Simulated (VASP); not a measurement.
Here is a VASP 6.6.1 calculation.

File INCAR:

```
SYSTEM = MgO
PREC = Accurate
ENCUT = 840
EDIFF = 1E-6
ISMEAR = 0
SIGMA = 0.05
LREAL = .FALSE.
LASPH = .TRUE.
NELM = 120
ALGO = Normal
ISIF = 2
LWAVE = .FALSE.
LCHARG = .TRUE.
LELF = .TRUE.
LVHAR = .TRUE.
NBANDS = 42
GGA_COMPAT = .FALSE.
```

The input KPOINTS:

```
Automatic mesh
0
G
  6 6 6
  0 0 0
```

The input POSCAR:

```
MgO
1.0
    4.1607146133      0.0000000000      0.0000000000
    0.0000000000     -4.1607146133      0.0000000000
    0.0000000000      0.0000000000     -4.1607146133
Mg O
4 4
Direct
   -0.0530239000      1.0530239000      1.0000000000
    0.5000000000      0.5000000000      1.0000000000
    0.5000000000      1.0000000000      0.5000000000
    0.0000000000      0.5000000000      0.5000000000
    0.5000000000      0.0000000000      0.0000000000
    0.0000000000      0.5000000000      0.0000000000
    0.0000000000      0.0000000000      0.5000000000
    0.5000000000      0.5000000000      0.5000000000
```

Potentials or basis: VASP PAW LDA potentials, release 64 (Mg_sv, O).

Command:

```console
$ cat potpaw_LDA.64/Mg_sv/POTCAR potpaw_LDA.64/O/POTCAR > POTCAR
$ mpirun -np 1 vasp_std > vasp.out
```

Problem. Estimate the band gap on the k mesh.

Solution. 5.01 eV.

Problem. Predict the largest force.

Solution. 3.713 eV/Å.

Stress tensor (GPa, compression positive):
```
 5.22 -0.47  0.00
-0.47  5.22  0.00
 0.00  0.00  0.60
```

Caveat: the cell differs from its parent crystal (atom 1 (Mg) moved by -0.312 Å along [1 1 0] and +0.000 Å along [0 0 1]); the cell stands under pressure; forces of over 1 eV/Å act on the atoms, so gaps and moduli don't describe the material at rest.

Timing: the LDA single point behind this (8 atoms in its input) took 3.6 min on one MPI rank of Intel Xeon Platinum 8259CL (Skylake/Cascade Lake). The host was shared with other jobs, which can slow a run.
